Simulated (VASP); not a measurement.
Wanted: the native input for a VASP 6.6.1 run.

| Quantity | Value |
| --- | --- |
| Task | single point |
| Functional | PBE |
| Potentials or basis | VASP PAW PBE potentials, release 64 (Cd, Co) |
| Cutoff | 520 eV |
| k mesh | 10 × 10 × 10 |
| Occupations | gaussian, width 0.1 eV |
| Spin | collinear spin, ferromagnetic start |
| Starting moments | [0.0, 0.0, 1.63, 1.63, 1.63, 1.63] μB |
| Dipole correction | no |
| Further INCAR settings | ALGO = Fast; EDIFF = 1e-06; NBANDS = 43 |

The structure of CdCo2 lies in POSCAR:

```
CdCo2
1.0
    0.0000000000      3.4797130331      3.4797130331
    3.4797130331      0.0000000000      3.4797130331
    3.4797130331      3.4797130331      0.0000000000
Cd Co
2 4
Direct
    0.5000000000      0.5000000000      0.5000000000
    0.7500000000      0.7500000000      0.7500000000
    0.1250000000      0.1250000000      0.1250000000
    0.6250000000      0.1250000000      0.1250000000
    0.1250000000      0.1250000000      0.6250000000
    0.1250000000      0.6250000000      0.1250000000
```

One way to write it, as run:

INCAR

```
  ALGO = Fast
  EDIFF = 1E-6
  ENCUT = 520
  GGA = PE
  ISIF = 2
  ISMEAR = 0
  ISPIN = 2
  LASPH = True
  LCHARG = False
  LMAXMIX = 4
  LORBIT = 11
  LREAL = False
  LWAVE = False
  MAGMOM = 0 0 1.63 1.63 1.63 1.63
  NBANDS = 43
  NELM = 150
  PREC = Accurate
  SIGMA = 0.1
```

KPOINTS

```
k-points
0
Gamma
  10 10 10
```

Potentials or basis: VASP PAW PBE potentials, release 64 (Cd, Co).

The run is started by

```console
$ cat potpaw_PBE.64/Cd/POTCAR potpaw_PBE.64/Co/POTCAR > POTCAR
$ mpirun -np 1 vasp_std > vasp.out
```

It gave:

```yaml
Pressure: 0.2 GPa
Net_moment: 6.29 μB per cell
Site_moments: Cd -0.05; Co +1.64 μB
Valence_electrons_inside_the_program's_atomic_spheres: Cd 10.37; Co 8.15
```

Run time: 8.5 min on 1 thread of Intel Xeon 8481C, on a shared host, peak memory 0.45 GiB.
